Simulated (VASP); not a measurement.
Here is a VASP 6.6.1 calculation.

Contents of INCAR:

```
SYSTEM = MgRuO
PREC     = Accurate       ! precision mode
ENCUT    = 520            ! plane-wave cutoff, eV
EDIFF    = 1E-7           ! SCF threshold, eV
ISMEAR   = 0              ! smearing method
SIGMA    = 0.1            ! smearing width, eV
LREAL    = .FALSE.        ! projectors in reciprocal space
LASPH    = .TRUE.         ! aspherical terms in the spheres
NELM     = 150            ! most SCF steps
ALGO     = Normal         ! electronic algorithm
ISIF     = 2              ! what is computed and relaxed
LWAVE    = .FALSE.        ! write WAVECAR
LCHARG   = .FALSE.        ! write CHGCAR
ISPIN    = 2              ! spin polarisation
MAGMOM   = 0 2.28 0.16    ! initial moments
LORBIT   = 11             ! projections on sites
LMAXMIX  = 4              ! l up to which the mixer works
GGA      = PE             ! functional
NBANDS   = 22             ! bands
```

File KPOINTS:

```
Automatic mesh
0
G
  12 12 12
  0 0 0
```

Contents of POSCAR:

```
MgRuO
1.0
    3.8357144162      0.0000000000      0.0000000000
    0.0000000000      3.8357144162      0.0000000000
    0.0000000000      0.0000000000      3.6821169007
Mg Ru O
1 1 1
Direct
    0.5000000000      0.5000000000      0.0000000000
    0.0000000000      0.0000000000      0.0000000000
    0.5000000000      0.5000000000      0.5000000000
```

Potentials or basis: VASP PAW PBE potentials, release 64 (Mg, Ru_pv, O).

Command:

```bash
$ cat potpaw_PBE.64/Mg/POTCAR potpaw_PBE.64/Ru_pv/POTCAR potpaw_PBE.64/O/POTCAR > POTCAR
$ mpirun -np 1 vasp_std > vasp.out
```

Problem. Estimate the pressure.

Solution. -0.1 GPa.

Problem. Estimate the site moments.

Solution. Mg -0.02; Ru +2.19; O +0.15 μB.

Problem. What does it give for the net moment?

Solution. 2.49 μB per cell.

Stress tensor (GPa, compression positive):
```
-0.14  0.00  0.00
 0.00 -0.14  0.00
 0.00  0.00  0.09
```

Cost: the PBE single point behind this (3 atoms in its input) took 3.1 min (wall time) on one MPI rank of AMD EPYC 9R45 (Zen 5). The host was shared with other jobs.
